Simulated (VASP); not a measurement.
Set up this calculation in VASP 6.6.1, as the native input.

```yaml
Task: single point
Functional: HSE06
Potentials_or_basis: VASP PAW PBE potentials, release 64 (Ti_sv, O)
Cutoff: 520 eV
k_mesh: 6 × 6 × 6
Occupations: gaussian, width 0.01 eV
Spin: no spin polarisation
Dipole_correction: no
Grid_for_exact_exchange_PRECFOCK: Normal
Further_INCAR_settings: ALGO = Normal; EDIFF = 1e-07; NBANDS = 19
Share_of_exact_exchange: 0.25
Screening_parameter: 0.2079 1/Å
```

Crystal: TiO2.

```
Ti O
1.0
     0.00000    2.42080    2.42080
     2.42080    0.00000    2.42080
     2.42080    2.42080    0.00000
Ti O
1 2
Direct
  0.00000 0.00000 0.00000
  0.25000 0.25000 0.25000
  0.75000 0.75000 0.75000
```

This cell differs from its parent crystal: strain +1.0%.

One way to write it, as run:

POSCAR

```
TiO2
1.0
    0.0000000000      2.4207955305      2.4207955305
    2.4207955305      0.0000000000      2.4207955305
    2.4207955305      2.4207955305      0.0000000000
Ti O
1 2
Direct
    0.0000000000      0.0000000000      0.0000000000
    0.2500000000      0.2500000000      0.2500000000
    0.7500000000      0.7500000000      0.7500000000
```

INCAR.step1

```
PREC = Accurate
ENCUT = 520
EDIFF = 1E-5
ISMEAR = 0
SIGMA = 0.01
LREAL = F
LASPH = T
NELM = 80
ALGO = Normal
ISIF = 2
LWAVE = T
GGA = PE
NBANDS = 19
KPAR = 2
```

INCAR.step2

```
PREC = Accurate
ENCUT = 520
EDIFF = 1E-7
ISMEAR = 0
SIGMA = 0.01
LREAL = F
LASPH = T
NELM = 80
ALGO = Normal
ISIF = 2
LWAVE = F
LCHARG = T
GGA = PE
LHFCALC = T
HFSCREEN = 0.2079
PRECFOCK = Normal
LVHAR = T
ISTART = 1
NBANDS = 19
KPAR = 2
```

KPOINTS

```
regular mesh
0
Gamma
  6 6 6
```

Potentials or basis: VASP PAW PBE potentials, release 64 (Ti_sv, O).

Run with:

```sh
$ cat potpaw_PBE.64/Ti_sv/POTCAR potpaw_PBE.64/O/POTCAR > POTCAR
$ cp INCAR.step1 INCAR
$ mpirun -np 2 vasp_std > vasp.out
$ cp INCAR.step2 INCAR
$ mpirun -np 2 vasp_std > vasp.out
```

Results of the run:

```
Pressure               : -10.6 GPa
Band gap on the k mesh : 2.56 eV (least direct gap 3.24 eV)
```

Caveat: the cell differs from its parent crystal (strain +1.0%); the cell stands under tension; the structure was generated, so it needn't be the stable form of TiO2; the PAW data sets were made with another functional, which shifts forces and pressure a little.

It took 20 min on 2 MPI ranks on Intel(R) Xeon(R) 6975P-C (Granite Rapids) (shared host), peak memory 0.25 GiB a rank.
